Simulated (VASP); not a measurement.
Crystal: KBr.

```
K Br
1.0
     0.00000    3.68830    3.68830
     3.68830    0.00000    3.68830
     3.68830    3.68830    0.00000
K Br
1 1
Direct
  0.00000 0.00000 0.00000
  0.25000 0.25000 0.25000
```

Base run:

```yaml
Program: VASP 6.6.1
Functional: HSE06
Potentials_or_basis: VASP PAW PBE potentials, release 64 (K_sv, Br)
Cutoff: 520 eV
k_mesh: 4 × 4 × 4
Occupations: gaussian, width 0.01 eV
Spin: no spin polarisation
```

Its results: band gap on the k mesh 5.39 eV (least direct gap 5.40 eV); pressure 0.2 GPa.

Problem. After a change of settings the same cell gave: band gap on the k mesh 4.84 eV (least direct gap 4.86 eV); pressure 0.0 GPa. Which change was it?
A. functional from HSE06 to PBE0; further incar settings from ALGO = Normal; EDIFF = 1e-06; NBANDS = 15 to ALGO = Normal; EDIFF = 1e-07; NBANDS = 15
B. functional from HSE06 to PBE; further incar settings from ALGO = Normal; EDIFF = 1e-06; NBANDS = 15 to ALGO = Normal; EDIFF = 1e-07; NBANDS = 15
C. functional from HSE06 to r2SCAN
D. functional from HSE06 to PBE

Solution. C.

Caveats: the structure was generated, so it needn't be the stable form of KBr; the PAW data sets were made with another functional, which shifts forces and pressure a little.

Wall-clock times with 2 atoms in the input: PBE single point (3 runs), 15 to 22 s each; r2SCAN single point, 50 s; PBE0 single point, 11 min; HSE06 single point, 11 min. They ran on one MPI rank of Intel Xeon Platinum 8259CL (Skylake/Cascade Lake). The times give a sense of scale, and aren't a controlled comparison. The hosts were shared, so the times are rough.
